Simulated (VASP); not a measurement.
# Cs (Fm-3m) in VASP: further runs, part 2 of 2

VASP 6.6.1. Earlier steps stand in the parts before.

## Step 4: Single point, PBE (116.55 Å³/atom)

This run uses another cell than the first one, of 116.55 Å³/atom.

INCAR

```
ALGO = Normal ; EDIFF = 1E-6
ENCUT = 520 ; GGA = PE
ISIF = 2 ; ISMEAR = -1
LASPH = True ; LCHARG = False
LREAL = False ; LWAVE = False
NBANDS = 10 ; NELM = 100
PREC = Accurate ; SIGMA = 0.05
```

KPOINTS

```
k-points
0
Gamma
  10 10 10
```

POSCAR

```
Cs
1.0
    0.0000000000      3.8769736737      3.8769736737
    3.8769736737      0.0000000000      3.8769736737
    3.8769736737      3.8769736737      0.0000000000
Cs
1
Direct
    0.0000000000      0.0000000000      0.0000000000
```

Potentials or basis: VASP PAW PBE potentials, release 64 (Cs_sv).

The run is started by

```bash
> cat potpaw_PBE.64/Cs_sv/POTCAR > POTCAR
> mpirun -np 1 vasp_std > vasp.out
```

OUTCAR:

```text
EDIFF = 1E-6
   ENCUT = 520
   GGA = PE
   ISIF = 2
   ISMEAR = -1
   LASPH = True
   LREAL = False
   NELM = 100
   PREC = Accurate

 ion  position               nearest neighbor table
   1  0.000  0.000  0.000-

  LATTYP: Found a face centered cubic cell.
 ALAT       =     7.7539473474

  Lattice vectors:

 A1 = (   0.0000000000,   3.8769736737,   3.8769736737)
 A2 = (   3.8769736737,   0.0000000000,   3.8769736737)
 A3 = (   3.8769736737,   3.8769736737,   0.0000000000)

Analysis of symmetry for initial positions (statically):
=====================================================================
 Subroutine PRICEL returns:
 Original cell was already a primitive cell.

 Routine SETGRP: Setting up the symmetry group for a
 face centered cubic supercell.

 Subroutine GETGRP returns: Found 48 space group operations
 (whereof 48 operations were pure point group operations)
 out of a pool of 48 trial point group operations.

The static configuration has the point symmetry O_h .

Analysis of symmetry for dynamics (positions and initial velocities):
=====================================================================
 Subroutine PRICEL returns:
 Original cell was already a primitive cell.

 Routine SETGRP: Setting up the symmetry group for a
 face centered cubic supercell.

 Subroutine GETGRP returns: Found 48 space group operations
 (whereof 48 operations were pure point group operations)
 out of a pool of 48 trial point group operations.

The dynamic configuration has the point symmetry O_h .

 Subroutine INISYM returns: Found 48 space group operations
 (whereof 48 operations are pure point group operations),
 and found     1 'primitive' translations

----------------------------------------------------------------------------------------

                                     Primitive cell

  volume of cell :     116.5490

  direct lattice vectors                    reciprocal lattice vectors
     0.000000000  3.876973674  3.876973674    -0.128966571  0.128966571  0.128966571
     3.876973674  0.000000000  3.876973674     0.128966571 -0.128966571  0.128966571
     3.876973674  3.876973674  0.000000000     0.128966571  0.128966571 -0.128966571

  length of vectors
     5.482868750  5.482868750  5.482868750     0.223376653  0.223376653  0.223376653

  position of ions in fractional coordinates (direct lattice)
     0.000000000  0.000000000  0.000000000

  ion indices of the primitive-cell ions
   primitive index   ion index
                 1           1

----------------------------------------------------------------------------------------

 KPOINTS: k-points

Automatic generation of k-mesh.
 Grid dimensions read from file:
 generate k-points for:   10   10   10

 Generating k-lattice:

  Cartesian coordinates                     Fractional coordinates (reciprocal lattice)
    -0.012896657  0.012896657  0.012896657     0.100000000  0.000000000  0.000000000
     0.012896657 -0.012896657  0.012896657     0.000000000  0.100000000  0.000000000
     0.012896657  0.012896657 -0.012896657     0.000000000  0.000000000  0.100000000

  Length of vectors
     0.022337665  0.022337665  0.022337665

  Shift w.r.t. Gamma in fractional coordinates (k-lattice)
     0.000000000  0.000000000  0.000000000

 Subroutine IBZKPT returns following result:
 ===========================================

 Found     47 irreducible k-points:

 Following reciprocal coordinates:
            Coordinates               Weight
  0.000000  0.000000  0.000000      1.000000
  0.100000  0.000000  0.000000      8.000000
  0.200000  0.000000  0.000000      8.000000
  0.300000  0.000000  0.000000      8.000000
  0.400000  0.000000  0.000000      8.000000
  0.500000  0.000000  0.000000      4.000000
[... 16 lines left out ...]
  0.300000  0.300000  0.000000      6.000000
  0.400000  0.300000  0.000000     24.000000
 [... further k-points ...]
   k-points           NKPTS =     47   k-points in BZ     NKDIM =     47   number of bands    NBANDS=     10
   number of dos      NEDOS =    301   number of ions     NIONS =      1
   total plane-waves  NPLWV =  74088
   dimension x,y,z NGX =    42 NGY =   42 NGZ =   42
   dimension x,y,z NGXF=    84 NGYF=   84 NGZF=   84
   ions per type =               1
   NGX,Y,Z   is equivalent  to a cutoff of  12.73, 12.73, 12.73 a.u.
   NGXF,Y,Z  is equivalent  to a cutoff of  25.47, 25.47, 25.47 a.u.
 SYSTEM =  unknown system
   PREC   = accura    normal or accurate (medium, high low for compatibility)
   ISTART =      0    job   : 0-new  1-cont  2-samecut
   ICHARG =      2    charge: 1-file 2-atom 10-const
   ISPIN  =      1    spin polarized calculation?
   LNONCOLLINEAR =      F non collinear calculations
   LSORBIT =      F    spin-orbit coupling
   LASPH  =      T    aspherical Exc in radial PAW
   ENCUT  =  520.0 eV  38.22 Ry    6.18 a.u.  10.19 10.19 10.19*2*pi/ulx,y,z
   NELM   =    100;   NELMIN=  2; NELMDL= -5     # of ELM steps
   EDIFF  = 0.1E-05   stopping-criterion for ELM
   LREAL  =      F    real-space projection
   EDIFFG = 0.1E-04   stopping-criterion for IOM
   NSW    =      0    number of steps for IOM
   IBRION =     -1    ionic relax: 0-MD 1-quasi-New 2-CG
   NFREE  =      0    steps in history (QN), initial steepest desc. (CG)
   ISIF   =      2    stress and relaxation
   ISYM   =      2    0-nonsym 1-usesym 2-fastsym
   POTIM  = 0.5000    time-step for ionic-motion
   TEBEG  =    0.0;   TEEND  =   0.0 temperature during run
   PSTRESS=    0.0 pullay stress
   NELECT =       9.0000    total number of electrons
   NUPDOWN=      -1.0000    fix difference up-down
   EMIN   =  10.00;   EMAX   =-10.00  energy-range for DOS
   EFERMI =   0.00;   METHOD = LEGACY
   ISMEAR =    -1;   SIGMA  =   0.05  broadening in eV -4-tet -1-fermi 0-gaus
   EFERMI_NEDOS =   21; number of points for ismear=-14 and -15
   IALGO  =     38    algorithm
   IMIX   =      4    mixing-type and parameters
     AMIX     =   0.40;   BMIX     =  1.00
     AMIX_MAG =   1.60;   BMIX_MAG =  1.00
  volume/ion in A,a.u.               =     116.55       786.51
  Fermi-wavevector in a.u.,A,eV,Ry     =   0.697139  1.317402  6.612473  0.486003
  Thomas-Fermi vector in A             =   1.780384
   LORBIT       =      0    0 simple, 1 ext, 2 COOP (PROOUT), +10 PAW based schemes
   GGA     = PE    functional components
[... 5 lines left out ...]
 non-spin polarized calculation
  energy-cutoff  :      520.00
  volume of cell :      116.55
 maximum number of plane-waves:      3170
 NGX is ok and might be reduce to    42

 number of electron       8.9999999 magnetization

 Free energy of the ion-electron system (eV)
  ---------------------------------------------------
  ext. energy  EPLUGINS =         0.00000000
  ---------------------------------------------------
  free energy    TOTEN  =        -0.85563858 eV

  energy without entropy =       -0.84421411  energy(sigma->0) =       -0.84992635

 E-fermi :   0.4076     XC(G=0):  -5.3727

 val. band max:        0.3945409582   @ k =   0.5000   0.0000   0.0000
 cond. band min:       0.4263909136   @ k =   0.5000   0.3000   0.1000
 fundamental gap:      0.0318499554
 Fermi energy:         0.4076011239

 k-point     1 :       0.0000    0.0000    0.0000
  band No.  band energies     occupation
      1     -23.4391      2.00000
      2     -10.1857      2.00000
      3     -10.1857      2.00000
      4     -10.1857      2.00000
      5      -1.2447      2.00000
      6       2.8613      0.00000
      7       2.8613      0.00000
      8       2.8613      0.00000
      9       3.9337      0.00000
     10       3.9337      0.00000

 k-point     2 :       0.1000    0.0000    0.0000
  band No.  band energies     occupation
      1     -23.4385      2.00000
      2     -10.1985      2.00000
      3     -10.1875      2.00000
      4     -10.1875      2.00000
      5      -1.1416      2.00000
      6       2.6637      0.00000
      7       2.9088      0.00000
      8       2.9088      0.00000
      9       3.8441      0.00000
     10       3.8441      0.00000
[... 274 lines left out ...]
 k-point    24 :       0.4000    0.3000    0.0000
  band No.  band energies     occupation
      1     -23.4330      2.00000
      2     -10.2846      2.00000
      3     -10.2261      2.00000
      4     -10.2221      2.00000
      5       0.2189      1.95508
      6       1.6479      0.00000
      7       2.0479      0.00000
      8       3.5475      0.00000
      9       3.7363      0.00000
     10       4.6366      0.00000

 [... further k-points ...]
[... 5 lines left out ...]
  --------------------------------------------------------------------------------------
  -------------------------------------------------------------------------------------
  Total        0.0085025      0.0085025      0.0085025     -0.0000000      0.0000000     -0.0000000
  in kB        0.1168821      0.1168821      0.1168821     -0.0000000      0.0000000     -0.0000000
  external PRESSURE =       0.1168821 kB  Pullay stress =       0.0000000 kB

 VOLUME and BASIS-vectors are now :
 -----------------------------------------------------------------------------
  energy-cutoff  :      520.00
  volume of cell :      116.55
      direct lattice vectors                 reciprocal lattice vectors
     0.000000000  3.876973674  3.876973674    -0.128966571  0.128966571  0.128966571
     3.876973674  0.000000000  3.876973674     0.128966571 -0.128966571  0.128966571
     3.876973674  3.876973674  0.000000000     0.128966571  0.128966571 -0.128966571

 POSITION                                       TOTAL-FORCE (eV/Angst)
 -----------------------------------------------------------------------------------
      0.00000      0.00000      0.00000         0.000000      0.000000      0.000000
 -----------------------------------------------------------------------------------
    total drift:                               -0.000000     -0.000000     -0.000000

  FREE ENERGIE OF THE ION-ELECTRON SYSTEM (eV)
  ---------------------------------------------------
  free  energy   TOTEN  =        -0.8556385817 eV

  energy  without entropy=       -0.8442141123  energy(sigma->0) =       -0.84992635
```

OSZICAR:

```text
N       E                     dE             d eps       ncg     rms          rms(c)
DAV:   1     0.538061579072E+02    0.53806E+02   -0.28871E+03   940   0.621E+02
DAV:   2     0.497547282730E+01   -0.48831E+02   -0.47643E+02  1180   0.106E+02
DAV:   3    -0.770942350449E+00   -0.57464E+01   -0.57318E+01  1072   0.428E+01
DAV:   4    -0.853844851117E+00   -0.82903E-01   -0.82882E-01  1242   0.620E+00
DAV:   5    -0.854214961874E+00   -0.37011E-03   -0.37007E-03  1250   0.367E-01    0.126E-01
DAV:   6    -0.854681963860E+00   -0.46700E-03   -0.13279E-03  1246   0.177E-01    0.863E-02
DAV:   7    -0.855548175021E+00   -0.86621E-03   -0.31976E-03  1052   0.284E-01    0.352E-02
DAV:   8    -0.855637761737E+00   -0.89587E-04   -0.11580E-04  1110   0.681E-02    0.448E-03
DAV:   9    -0.855639391251E+00   -0.16295E-05   -0.51231E-06  1448   0.114E-02    0.331E-03
DAV:  10    -0.855638581670E+00    0.80958E-06   -0.12515E-06  1064   0.497E-03
   1 F= -.85563858E+00 E0= -.84992635E+00  d E =-.114245E-01
```

Wall time 54 s (1 thread of Oxide Virtual Turin-like, shared host); peak memory 0.22 GiB.

What came out:

- Free energy: -0.8556 eV
- Pressure: 0.0 GPa
- Band gap on the k mesh: zero (an odd number of electrons rules out a gap without spin polarisation)

Levels at points of the mesh, in eV from the Fermi level:
| k point | band 2 | band 3 | band 4 | band 5 | band 6 | band 7 | band 8 | band 9 |
| --- | --- | --- | --- | --- | --- | --- | --- | --- |
| (0.00, 0.00, 0.00) | -10.59 | -10.59 | -10.59 | -1.65 | 2.45 | 2.45 | 2.45 | 3.53 |
| (0.50, 0.00, 0.00) | -10.72 | -10.61 | -10.61 | -0.01 | 0.76 | 2.31 | 2.31 | 4.31 |
| (0.50, 0.50, 0.00) | -10.72 | -10.64 | -10.64 | 0.29 | 1.06 | 1.43 | 3.99 | 3.99 |

Caveat: spin-orbit coupling is left out, which moves the levels of the heavy elements.

## Step 5: Relaxation of cell and atoms, PBE

This run uses another cell than the first one, of 116.55 Å³/atom.

INCAR

```
  PREC = Accurate
  ENCUT = 600
  EDIFF = 1E-7
  ISMEAR = -1
  SIGMA = 0.05
  LREAL = F
  LASPH = T
  NELM = 60
  ALGO = Normal
  ISIF = 3
  LWAVE = F
  LCHARG = F
  GGA = PE
  IBRION = 2
  NSW = 60
  EDIFFG = -0.005
```

KPOINTS

```
Automatic mesh
0
Gamma
  10 10 10
```

POSCAR is that of step 4.

Potentials or basis: VASP PAW PBE potentials, release 64 (Cs_sv).

The run is started by

```bash
> cat potpaw_PBE.64/Cs_sv/POTCAR > POTCAR
> mpirun -np 1 vasp_std > vasp.out
```

OUTCAR:

```text
PREC = Accurate
   ENCUT = 600
   EDIFF = 1E-7
   ISMEAR = -1
   LREAL = F
   LASPH = T
   NELM = 60
   ISIF = 3
   GGA = PE
   IBRION = 2
   NSW = 60
   EDIFFG = -0.005

 ion  position               nearest neighbor table
   1  0.000  0.000  0.000-

  LATTYP: Found a face centered cubic cell.
 ALAT       =     7.7539473474

  Lattice vectors:

 A1 = (   0.0000000000,   3.8769736737,   3.8769736737)
 A2 = (   3.8769736737,   0.0000000000,   3.8769736737)
 A3 = (   3.8769736737,   3.8769736737,   0.0000000000)

Analysis of symmetry for initial positions (statically):
=====================================================================
 Subroutine PRICEL returns:
 Original cell was already a primitive cell.

 Routine SETGRP: Setting up the symmetry group for a
 face centered cubic supercell.

 Subroutine GETGRP returns: Found 48 space group operations
[... 249 lines left out ...]
 Fermi energy:         0.3917012313

 k-point     1 :       0.0000    0.0000    0.0000
  band No.  band energies     occupation
      1     -23.4587      2.00000
      2     -10.2061      2.00000
      3     -10.2061      2.00000
      4     -10.2061      2.00000
      5      -1.2540      2.00000
      6       2.8419      0.00000
      7       2.8419      0.00000
      8       2.8419      0.00000
[... 243 lines left out ...]
 k-point    24 :       0.4000    0.3000    0.0000
  band No.  band energies     occupation
      1     -23.4528      2.00000
      2     -10.3027      2.00000
      3     -10.2456      2.00000
      4     -10.2416      2.00000
      5       0.2034      1.95476
      6       1.6341      0.00000
      7       2.0298      0.00000
      8       3.5219      0.00000

 [... further k-points ...]

------------------------ aborting loop because EDIFF is reached ----------------------------------------

  FORCE on cell =-STRESS in cart. coord.  units (eV):
  Direction    XX          YY          ZZ          XY          YZ          ZX
  --------------------------------------------------------------------------------------
  -------------------------------------------------------------------------------------
  Total        0.0018060      0.0018060      0.0018060     -0.0000000      0.0000000     -0.0000000
  in kB        0.0246687      0.0246687      0.0246687     -0.0000000      0.0000000     -0.0000000
  external PRESSURE =       0.0246687 kB  Pullay stress =       0.0000000 kB
[... 16 lines left out ...]
  FREE ENERGIE OF THE ION-ELECTRON SYSTEM (eV)
  ---------------------------------------------------
  free  energy   TOTEN  =        -0.8557166721 eV

  energy  without entropy=       -0.8443109248  energy(sigma->0) =       -0.85001380

 reached required accuracy - stopping structural energy minimisation
```

Wall time 2.8 min (1 thread of Oxide Virtual Turin-like, shared host); peak memory 0.31 GiB.

What came out:

| Item | Value |
| --- | --- |
| Free energy | -0.8557 eV |
| Relaxed volume | 117.30 Å³/atom |
| Relaxed cell | a = 5.495 Å, b = 5.495 Å, c = 5.495 Å, α = 60.00°, β = 60.00°, γ = 60.00° |
| Space group after relaxing (to 0.1 Å) | Fm-3m (No. 225) |
| Energy gained by relaxing | 0.0 meV/atom |
| Ionic steps | 3 |
| Pressure after relaxing | 0.0 GPa |
| Band gap on the k mesh | zero (an odd number of electrons rules out a gap without spin polarisation) |

Final structure:
```cif
data_structure
_symmetry_space_group_name_H-M 'P 1'
_symmetry_Int_Tables_number 1
_cell_length_a 5.4946
_cell_length_b 5.4946
_cell_length_c 5.4946
_cell_angle_alpha 60.000
_cell_angle_beta 60.000
_cell_angle_gamma 60.000
_cell_volume 117.30
loop_
_atom_site_label
_atom_site_type_symbol
_atom_site_fract_x
_atom_site_fract_y
_atom_site_fract_z
_atom_site_occupancy
Cs1 Cs 0.00000 0.00000 0.00000 1
```

Caveat: spin-orbit coupling is left out, which moves the levels of the heavy elements.

## Step 6: Summary

```tsv
task	cell	cutoff (eV)	gap on the mesh (eV)	pressure (GPa)
single point	a = 5.390 Å, angles 60.0°, 1 atom	520	none	0.1
single point	a = 5.483 Å, angles 60.0°, 1 atom	520	none	0.0
relaxation of cell and atoms	relaxed from a = 5.483 Å, angles 60.0°, 1 atom	600	none	0.0
```

Alike in all rows: level PBE; potentials or basis VASP PAW PBE potentials, release 64 (Cs_sv); no spin polarisation; k mesh 10 × 10 × 10; smearing fermi-dirac 0.05 eV.

Caveats: spin-orbit coupling is left out, which moves the levels of the heavy elements.

Total energies depend on the potentials used, so only differences within one code and one set of settings carry meaning.

The gap in the log of VASP goes by the Fermi energy; the results here count the filled bands.